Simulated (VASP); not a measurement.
The system is SnSe2, a slab with vacuum.

```xyz
3
Lattice="3.8352 0.0000 0.0000 -1.9176 3.3214 0.0000 0.0000 0.0000 30.0650" Properties=species:S:1:pos:R:3 pbc="T T T"
Sn    0.0000    0.0000    9.0000
Se    0.0000    2.2142   10.5736
Se    1.9176    1.1071    7.4264
```

Base run:

| Item | Value |
| --- | --- |
| Program | VASP 6.6.1 |
| Functional | PBE |
| Potentials or basis | VASP PAW PBE potentials, release 64 (Sn_d, Se) |
| Cutoff | 520 eV |
| k mesh | 12 × 12 × 1 |
| Occupations | gaussian, width 0.01 eV |
| Spin | no spin polarisation |

Its results: band gap on the k mesh 0.85 eV (least direct gap 1.16 eV); largest force 0.321 eV/Å.

Problem. The run is repeated on the same cell with these changes: functional from PBE to r2SCAN; further incar settings from ALGO = Normal; EDIFF = 1e-06; NBANDS = 20 to ALGO = Normal; EDIFF = 1e-07; NBANDS = 20. What comes out?

Solution. Band gap on the k mesh 1.14 eV (least direct gap 1.46 eV); largest force 0.013 eV/Å.

Caveats: spin-orbit coupling is left out, which moves the levels of the heavy elements; the PAW data sets were made with another functional, which shifts forces and pressure a little (at least some runs).

A k mesh can miss the band edges.

Wall time of the runs with 3 atoms in the input: PBE single point, 8.5 min; r2SCAN single point, 44 min. They ran on one MPI rank of Intel Xeon 8259CL. Launch command: `mpirun -np 1 vasp_std > vasp.out`. This isn't a like-for-like benchmark. The hosts were shared with other jobs, which can slow a run.
